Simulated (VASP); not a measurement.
A run of VASP 6.6.1:

The input INCAR:

```
PREC = Accurate
ENCUT = 520
EDIFF = 1E-7
ISMEAR = -1
SIGMA = 0.1
LREAL = False
LASPH = True
NELM = 60
ALGO = Normal
ISIF = 2
LWAVE = False
LCHARG = False
GGA = RP
NBANDS = 14
```

Contents of KPOINTS:

```
Automatic mesh
0
Gamma
  11 11 6
```

Contents of POSCAR:

```
Na
1.0
    3.8241009295      0.0000000000      0.0000000000
   -1.9120504647      3.3117685516      0.0000000000
    0.0000000000      0.0000000000      6.2450856744
Na
2
Direct
    0.3333333333      0.6666666667      0.2500000000
    0.6666666667      0.3333333333      0.7500000000
```

Potentials or basis: VASP PAW PBE potentials, release 64 (Na_pv).

The run is started by

```bash
$ cat potpaw_PBE.64/Na_pv/POTCAR > POTCAR
$ mpirun -np 1 vasp_std > vasp.out
```

Hardware: 1 thread of Oxide Virtual Turin-like Processor, with other jobs on the host.

Q: How long does it take, and how much memory?

A: Run time: 40 s on 1 thread of Oxide Virtual Turin-like Processor, with other jobs on the host, peak memory 0.17 GiB. Counts: scf iterations 11, k points 64.
